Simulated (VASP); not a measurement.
Si3IrRu:

```xyz
5
Lattice="3.3834 0.0000 0.0000 0.0000 3.3834 0.0000 0.0000 0.0000 7.2916" Properties=species:S:1:pos:R:3 pbc="T T T"
Si    0.0000    0.0000    1.6557
Si    0.0000    0.0000    5.6360
Si    0.0000    0.0000    3.6458
Ru    1.6917    1.6917    0.0000
Ir    1.6917    1.6917    3.6458
```

The cell was generated, and may not be a known phase.

- Program: VASP 6.6.1
- Task: relaxation of cell and atoms
- Functional: PBE
- Potentials or basis: VASP PAW PBE potentials, release 64 (Si, Ru_pv, Ir)
- Cutoff: 500 eV
- k mesh: 5 × 5 × 3
- Occupations: gaussian, width 0.2 eV
- Spin: no spin polarisation

At the start: pressure -0.2 GPa; volume 16.69 Å³/atom.

How do energy, volume and symmetry change on relaxing?

Over 9 steps the energy falls by 607.4 meV/atom and the volume is 15.69 Å³/atom (-6.0 %); space group P4/mmm (No. 123, to 0.1 Å) before and after.

Step by step:
```csv
step,energy change (eV),largest force (eV/Å),pressure (GPa),volume (Å³)
1,0.0000,8.0012,-0.19,83.47
2,-2.6877,0.4939,1.22,82.28
3,-2.7367,1.0721,-3.31,82.68
4,-2.9815,0.0584,1.97,78.76
5,-2.9895,0.1742,3.28,77.98
6,-3.0111,0.1400,-3.57,80.47
7,-3.0296,0.1587,-0.96,79.45
8,-3.0365,0.0917,-0.25,78.76
9,-3.0372,0.0573,0.06,78.47
```

Final structure:
```
Si Ru Ir
1.0
     3.26335    0.00000    0.00000
     0.00000    3.26335    0.00000
     0.00000    0.00000    7.36873
Si Ru Ir
3 1 1
Cartesian
  0.0000 0.0000 1.2868
  3.2633 0.0000 6.0820
  3.2633 0.0000 3.6844
  1.6317 1.6317 0.0000
  1.6317 1.6317 3.6844
```

Caveat: the k points lie up to 0.39 Å⁻¹ apart in the final cell, too coarse for converged energies and pressures of a metal; an odd number of electrons without spin polarisation forces a metal; a magnetic or distorted state may lie lower; the relaxation stopped at a loose force limit of 0.08 eV/Å, so its end isn't a converged minimum.

Timing: the PBE cell relaxation behind this (5 atoms in its input) took 3.4 min of wall time on one MPI rank of Intel Xeon 8481C. Launch command: `mpirun -np 1 vasp_std > vasp.out`. The host was shared, so the time is rough.
